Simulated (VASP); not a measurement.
# Si (Fd-3m) in VASP: a series of runs

Runs on Si. Level: LDA. Tasks: relaxation of cell and atoms, single point.

Everything below comes from runs of VASP 6.6.1. Logs are shortened: lines on timing, memory, paths and dates and some standing lists are left out, and cuts for length are marked.

**1. The cell of the first run**

Symmetry: Fd-3m, No. 227, cubic system. The conventional cell has a = 5.437 Å, b = 5.437 Å, c = 5.437 Å, α = 90.00°, β = 90.00°, γ = 90.00°. Si (site symmetry -43m) has 4 Si at 2.35 Å within 3.1 Å.

**2. Relaxation of cell and atoms, LDA**

The input, INCAR:

```
SYSTEM = Si
ALGO = Normal ; EDIFF = 1E-7
EDIFFG = -0.002 ; ENCUT = 500
GGA = CA ; GGA_COMPAT = .FALSE.
IBRION = 2 ; ISIF = 3
ISMEAR = 0 ; LASPH = .TRUE.
LCHARG = .FALSE. ; LREAL = .FALSE.
LWAVE = .FALSE. ; NELM = 120
NELMIN = 4 ; NSW = 100
PREC = Accurate ; SIGMA = 0.02
```

The input, KPOINTS:

```
k-points
0
G
  10 10 10
  0 0 0
```

The input, POSCAR:

```
Si
1.0
    0.0000000000      2.7185000000      2.7185000000
    2.7185000000      0.0000000000      2.7185000000
    2.7185000000      2.7185000000      0.0000000000
Si
2
Direct
    0.5000000000      0.5000000000      0.5000000000
    0.7500000000      0.7500000000      0.7500000000
```

Potentials or basis: VASP PAW LDA potentials, release 64 (Si).

The run is started by

```
$ cat potpaw_LDA.64/Si/POTCAR > POTCAR
$ mpirun -np 1 vasp_std > vasp.out
```

OUTCAR:

```text
SYSTEM = Si
   EDIFF = 1E-7
   EDIFFG = -0.002
   ENCUT = 500
   GGA = CA
   IBRION = 2
   ISIF = 3
   ISMEAR = 0
   LASPH = .TRUE.
   LREAL = .FALSE.
   NELM = 120
   NELMIN = 4
   NSW = 100
   PREC = Accurate

 ion  position               nearest neighbor table
   1  0.500  0.500  0.500-   2 2.35   2 2.35   2 2.35   2 2.35
   2  0.750  0.750  0.750-   1 2.35   1 2.35   1 2.35   1 2.35

  LATTYP: Found a face centered cubic cell.
 ALAT       =     5.4370000000

  Lattice vectors:

 A1 = (   0.0000000000,   2.7185000000,   2.7185000000)
 A2 = (   2.7185000000,   0.0000000000,   2.7185000000)
 A3 = (   2.7185000000,   2.7185000000,   0.0000000000)

Analysis of symmetry for initial positions (statically):
=====================================================================
 Subroutine PRICEL returns:
 Original cell was already a primitive cell.

 Routine SETGRP: Setting up the symmetry group for a
 face centered cubic supercell.

 Subroutine GETGRP returns: Found 48 space group operations
 (whereof 24 operations were pure point group operations)
 out of a pool of 48 trial point group operations.

The static configuration has the point symmetry T_d .
 The point group associated with its full space group is O_h .

Analysis of symmetry for dynamics (positions and initial velocities):
=====================================================================
 Subroutine PRICEL returns:
 Original cell was already a primitive cell.

 Routine SETGRP: Setting up the symmetry group for a
 face centered cubic supercell.

 Subroutine GETGRP returns: Found 48 space group operations
 (whereof 24 operations were pure point group operations)
 out of a pool of 48 trial point group operations.

The dynamic configuration has the point symmetry T_d .
 The point group associated with its full space group is O_h .

 Subroutine INISYM returns: Found 48 space group operations
 (whereof 24 operations are pure point group operations),
 and found     1 'primitive' translations

----------------------------------------------------------------------------------------

                                     Primitive cell

  volume of cell :      40.1807

  direct lattice vectors                    reciprocal lattice vectors
     0.000000000  2.718500000  2.718500000    -0.183924959  0.183924959  0.183924959
     2.718500000  0.000000000  2.718500000     0.183924959 -0.183924959  0.183924959
     2.718500000  2.718500000  0.000000000     0.183924959  0.183924959 -0.183924959

  length of vectors
     3.844539569  3.844539569  3.844539569     0.318567373  0.318567373  0.318567373

  position of ions in fractional coordinates (direct lattice)
     0.500000000  0.500000000  0.500000000
     0.750000000  0.750000000  0.750000000

  ion indices of the primitive-cell ions
   primitive index   ion index
                 1           1
                 2           2

----------------------------------------------------------------------------------------

 KPOINTS: k-points

Automatic generation of k-mesh.
 Grid dimensions read from file:
 generate k-points for:   10   10   10

 Generating k-lattice:

  Cartesian coordinates                     Fractional coordinates (reciprocal lattice)
    -0.018392496  0.018392496  0.018392496     0.100000000  0.000000000  0.000000000
     0.018392496 -0.018392496  0.018392496     0.000000000  0.100000000  0.000000000
     0.018392496  0.018392496 -0.018392496     0.000000000  0.000000000  0.100000000

  Length of vectors
     0.031856737  0.031856737  0.031856737

  Shift w.r.t. Gamma in fractional coordinates (k-lattice)
     0.000000000  0.000000000  0.000000000

 Subroutine IBZKPT returns following result:
 ===========================================

 Found     47 irreducible k-points:

 Following reciprocal coordinates:
            Coordinates               Weight
  0.000000  0.000000  0.000000      1.000000
  0.100000  0.000000  0.000000      8.000000
  0.200000  0.000000  0.000000      8.000000
  0.300000  0.000000  0.000000      8.000000
  0.400000  0.000000  0.000000      8.000000
  0.500000  0.000000  0.000000      4.000000
[... 16 lines left out ...]
  0.300000  0.300000  0.000000      6.000000
  0.400000  0.300000  0.000000     24.000000
 [... further k-points ...]
   k-points           NKPTS =     47   k-points in BZ     NKDIM =     47   number of bands    NBANDS=      8
   number of dos      NEDOS =    301   number of ions     NIONS =      2
   total plane-waves  NPLWV =  21952
   dimension x,y,z NGX =    28 NGY =   28 NGZ =   28
   dimension x,y,z NGXF=    56 NGYF=   56 NGZF=   56
   ions per type =               2
   NGX,Y,Z   is equivalent  to a cutoff of  12.11, 12.11, 12.11 a.u.
   NGXF,Y,Z  is equivalent  to a cutoff of  24.22, 24.22, 24.22 a.u.
 SYSTEM =  Si
   PREC   = accura    normal or accurate (medium, high low for compatibility)
   ISTART =      0    job   : 0-new  1-cont  2-samecut
   ICHARG =      2    charge: 1-file 2-atom 10-const
   ISPIN  =      1    spin polarized calculation?
   LNONCOLLINEAR =      F non collinear calculations
   LSORBIT =      F    spin-orbit coupling
   LASPH  =      T    aspherical Exc in radial PAW
   ENCUT  =  500.0 eV  36.75 Ry    6.06 a.u.   7.01  7.01  7.01*2*pi/ulx,y,z
   NELM   =    120;   NELMIN=  4; NELMDL= -5     # of ELM steps
   EDIFF  = 0.1E-06   stopping-criterion for ELM
   LREAL  =      F    real-space projection
   EDIFFG = -.2E-02   stopping-criterion for IOM
   NSW    =    100    number of steps for IOM
   IBRION =      2    ionic relax: 0-MD 1-quasi-New 2-CG
   NFREE  =      1    steps in history (QN), initial steepest desc. (CG)
   ISIF   =      3    stress and relaxation
   ISYM   =      2    0-nonsym 1-usesym 2-fastsym
   POTIM  = 0.5000    time-step for ionic-motion
   TEBEG  =    0.0;   TEEND  =   0.0 temperature during run
   PSTRESS=    0.0 pullay stress
   NELECT =       8.0000    total number of electrons
   NUPDOWN=      -1.0000    fix difference up-down
   EMIN   =  10.00;   EMAX   =-10.00  energy-range for DOS
   EFERMI =   0.00;   METHOD = LEGACY
   ISMEAR =     0;   SIGMA  =   0.02  broadening in eV -4-tet -1-fermi 0-gaus
   EFERMI_NEDOS =   21; number of points for ismear=-14 and -15
   IALGO  =     38    algorithm
   IMIX   =      4    mixing-type and parameters
     AMIX     =   0.40;   BMIX     =  1.00
     AMIX_MAG =   1.60;   BMIX_MAG =  1.00
  volume/ion in A,a.u.               =      20.09       135.58
  Fermi-wavevector in a.u.,A,eV,Ry     =   0.955943  1.806471 12.433381  0.913828
  Thomas-Fermi vector in A             =   2.084827
   LORBIT       =      0    0 simple, 1 ext, 2 COOP (PROOUT), +10 PAW based schemes
   GGA     = CA    functional components
   LHFCALC =     F    Hartree Fock is set to
   AEXX    =    0.0000 exact exchange contribution
   IVDW    =     0    specifies the selected vdW correction
   LEPSILON=     F    determine dielectric tensor
   LRPA    =     F    only Hartree local field effects (RPA)
 conjugate gradient relaxation of ions
 non-spin polarized calculation
 Gauss-broadening in eV      SIGMA  =   0.02
  energy-cutoff  :      500.00
  volume of cell :       40.18
 maximum number of plane-waves:      1034
   NGX = 13   NGY = 13   NGZ = 13

--------------------------------------- Ionic step        1  -------------------------------------------

 number of electron       8.0000001 magnetization

 Free energy of the ion-electron system (eV)
  ---------------------------------------------------
  ext. energy  EPLUGINS =         0.00000000
  ---------------------------------------------------
  free energy    TOTEN  =       -11.91491760 eV

  energy without entropy =      -11.91491760  energy(sigma->0) =      -11.91491760

------------------------ aborting loop because EDIFF is reached ----------------------------------------

  FORCE on cell =-STRESS in cart. coord.  units (eV):
  Direction    XX          YY          ZZ          XY          YZ          ZX
  --------------------------------------------------------------------------------------
  -------------------------------------------------------------------------------------
  Total       -0.4408398     -0.4408398     -0.4408398     -0.0000000     -0.0000000     -0.0000000
  in kB      -17.5781568    -17.5781568    -17.5781568     -0.0000000     -0.0000000     -0.0000000
  external PRESSURE =     -17.5781568 kB  Pullay stress =       0.0000000 kB
[... 57 lines left out ...]
  energy  without entropy=      -11.9170457522  energy(sigma->0) =      -11.91704575

--------------------------------------- Ionic step        3  -------------------------------------------

 number of electron       8.0000001 magnetization

 Free energy of the ion-electron system (eV)
  ---------------------------------------------------
  ext. energy  EPLUGINS =         0.00000000
  ---------------------------------------------------
  free energy    TOTEN  =       -11.91912220 eV

  energy without entropy =      -11.91912220  energy(sigma->0) =      -11.91912220

 E-fermi :   6.0139     XC(G=0):  -9.6638

 val. band max:        5.9284583531   @ k =   0.0000   0.0000   0.0000
 cond. band min:       6.3817674939   @ k =   0.4000   0.4000   0.0000
 fundamental gap:      0.4533091408
 Fermi energy:         6.0138920142

 k-point     1 :       0.0000    0.0000    0.0000
  band No.  band energies     occupation
      1      -6.1348      2.00000
      2       5.9285      2.00000
      3       5.9285      2.00000
      4       5.9285      2.00000
      5       8.4590      0.00000
      6       8.4590      0.00000
      7       8.4590      0.00000
      8       9.3150      0.00000
[... 243 lines left out ...]
 k-point    24 :       0.4000    0.3000    0.0000
  band No.  band energies     occupation
      1      -3.9427      2.00000
      2       0.4867      2.00000
      3       3.0155      2.00000
      4       3.4576      2.00000
      5       6.8665      0.00000
      6       8.0606      0.00000
      7      12.8758      0.00000
      8      12.9916      0.00000

 [... further k-points ...]
[... 5 lines left out ...]
  --------------------------------------------------------------------------------------
  -------------------------------------------------------------------------------------
  Total       -0.0003900     -0.0003900     -0.0003900      0.0000000      0.0000000      0.0000000
  in kB       -0.0158487     -0.0158487     -0.0158487      0.0000000      0.0000000      0.0000000
  external PRESSURE =      -0.0158487 kB  Pullay stress =       0.0000000 kB
[... 17 lines left out ...]
  FREE ENERGIE OF THE ION-ELECTRON SYSTEM (eV)
  ---------------------------------------------------
  free  energy   TOTEN  =       -11.9191221974 eV

  energy  without entropy=      -11.9191221974  energy(sigma->0) =      -11.91912220

 reached required accuracy - stopping structural energy minimisation
```

Run time: 22 s. Hardware: 1 thread of Intel Xeon 8481C, shared host; peak memory 0.13 GiB.

Results:

```
Free energy                           : -11.9191 eV
Relaxed volume                        : 19.71 Å³/atom
Relaxed cell                          : a = 3.820 Å, b = 3.820 Å, c = 3.820 Å, α = 60.00°, β = 60.00°, γ = 60.00°
Space group after relaxing (to 0.1 Å) : Fd-3m (No. 227)
Energy gained by relaxing             : 2.1 meV/atom
Ionic steps                           : 3
Pressure after relaxing               : 0.0 GPa
Band gap on the k mesh                : 0.45 eV (least direct gap 2.53 eV)
```

The path:
| step | energy change (eV) | largest force (eV/Å) | pressure (GPa) | volume (Å³) |
| --- | --- | --- | --- | --- |
| 1 | 0.0000 | 0.0000 | -1.76 | 40.18 |
| 2 | -0.0021 | 0.0000 | 1.31 | 38.91 |
| 3 | -0.0042 | 0.0000 | 0.00 | 39.43 |

Final structure:
```
Si
1.0
     0.00000    2.70142    2.70142
     2.70142    0.00000    2.70142
     2.70142    2.70142    0.00000
Si
2
Cartesian
  2.7014 2.7014 2.7014
  4.0521 4.0521 4.0521
```

Levels at points of the mesh, in eV from the valence-band top:
```
           k point  band 2  band 3  band 4  band 5  band 6  band 7
(0.00, 0.00, 0.00)    0.00    0.00    0.00    2.53    2.53    2.53
(0.50, 0.00, 0.00)   -7.06   -1.21   -1.21    1.48    3.29    3.29
(0.50, 0.50, 0.00)   -7.86   -2.89   -2.89    0.57    0.57   10.11
```

A k mesh can miss the band edges. As with any semilocal functional, this LDA gap is likely too small.

**3. Single point, LDA**

This run uses another cell than the first one, of 19.70 Å³/atom.

The input, INCAR:

```
PREC = Accurate
ENCUT = 500
EDIFF = 1E-6
ISMEAR = 0
SIGMA = 0.02
LREAL = False
LASPH = True
NELM = 120
ALGO = Normal
ISIF = 2
LWAVE = False
LCHARG = False
NBANDS = 11
GGA_COMPAT = False
```

The input, KPOINTS:

```
Automatic mesh
0
Gamma
  12 12 12
```

The input, POSCAR:

```
Si
1.0
    0.0000000000      2.7009425952      2.7009425952
    2.7009425952      0.0000000000      2.7009425952
    2.7009425952      2.7009425952      0.0000000000
Si
2
Direct
    0.5000000000      0.5000000000      0.5000000000
    0.7500000000      0.7500000000      0.7500000000
```

Potentials or basis: VASP PAW LDA potentials, release 64 (Si).

The run is started by

```
$ cat potpaw_LDA.64/Si/POTCAR > POTCAR
$ mpirun -np 1 vasp_std > vasp.out
```

OUTCAR:

```text
PREC = Accurate
   ENCUT = 500
   EDIFF = 1E-6
   ISMEAR = 0
   LREAL = False
   LASPH = True
   NELM = 120
   ISIF = 2

 ion  position               nearest neighbor table
   1  0.500  0.500  0.500-   2 2.34   2 2.34   2 2.34   2 2.34
   2  0.750  0.750  0.750-   1 2.34   1 2.34   1 2.34   1 2.34

  LATTYP: Found a face centered cubic cell.
 ALAT       =     5.4018851904

  Lattice vectors:

 A1 = (   0.0000000000,   2.7009425952,   2.7009425952)
 A2 = (   2.7009425952,   0.0000000000,   2.7009425952)
 A3 = (   2.7009425952,   2.7009425952,   0.0000000000)

[... 514 lines left out ...]
      8      13.8673      0.00000
      9      14.4246      0.00000
     10      14.7076      0.00000
     11      17.0307      0.00000

 [... further k-points ...]
[... 5 lines left out ...]
  --------------------------------------------------------------------------------------
  -------------------------------------------------------------------------------------
  Total        0.0123058      0.0123058      0.0123058      0.0000000      0.0000000     -0.0000000
  in kB        0.5003177      0.5003177      0.5003177      0.0000000      0.0000000     -0.0000000
  external PRESSURE =       0.5003177 kB  Pullay stress =       0.0000000 kB

 VOLUME and BASIS-vectors are now :
 -----------------------------------------------------------------------------
  energy-cutoff  :      500.00
  volume of cell :       39.41
      direct lattice vectors                 reciprocal lattice vectors
     0.000000000  2.700942595  2.700942595    -0.185120558  0.185120558  0.185120558
     2.700942595  0.000000000  2.700942595     0.185120558 -0.185120558  0.185120558
     2.700942595  2.700942595  0.000000000     0.185120558  0.185120558 -0.185120558

 POSITION                                       TOTAL-FORCE (eV/Angst)
 -----------------------------------------------------------------------------------
      2.70094      2.70094      2.70094        -0.000000     -0.000000     -0.000000
      4.05141      4.05141      4.05141         0.000000      0.000000      0.000000
 -----------------------------------------------------------------------------------
    total drift:                                0.000000      0.000000     -0.000000

  FREE ENERGIE OF THE ION-ELECTRON SYSTEM (eV)
  ---------------------------------------------------
  free  energy   TOTEN  =       -11.9197018265 eV

  energy  without entropy=      -11.9197018265  energy(sigma->0) =      -11.91970183
```

OSZICAR:

```text
N       E                     dE             d eps       ncg     rms          rms(c)
DAV:   1     0.749998246842E+01    0.75000E+01   -0.31816E+03  1584   0.569E+02
DAV:   2    -0.115790076455E+02   -0.19079E+02   -0.18245E+02  2126   0.858E+01
DAV:   3    -0.121861884532E+02   -0.60718E+00   -0.60557E+00  2037   0.138E+01
DAV:   4    -0.121911889864E+02   -0.50005E-02   -0.49999E-02  1925   0.157E+00
DAV:   5    -0.121912390207E+02   -0.50034E-04   -0.50034E-04  2015   0.146E-01    0.511E+00
DAV:   6    -0.120039972464E+02    0.18724E+00   -0.10920E-01  1808   0.131E+00    0.306E+00
DAV:   7    -0.119195448819E+02    0.84452E-01   -0.19259E-01  1816   0.179E+00    0.243E-01
DAV:   8    -0.119197220697E+02   -0.17719E-03   -0.80911E-03  1833   0.491E-01    0.830E-02
DAV:   9    -0.119196967786E+02    0.25291E-04   -0.21569E-04  1938   0.789E-02    0.631E-02
DAV:  10    -0.119197019878E+02   -0.52092E-05   -0.16040E-05  1864   0.234E-02    0.275E-02
DAV:  11    -0.119197018265E+02    0.16132E-06   -0.92235E-07  1283   0.514E-03
   1 F= -.11919702E+02 E0= -.11919702E+02  d E =-.269860E-32
```

Wall time 15 s (1 thread of Intel Xeon 8481C, shared host); peak memory 0.14 GiB.

Results:

```
Free energy            : -11.9197 eV
Pressure               : 0.1 GPa
Band gap on the k mesh : 0.44 eV (least direct gap 2.53 eV)
```

A k mesh can miss the band edges. LDA gaps usually lie below the measured ones, often by a third to a half.
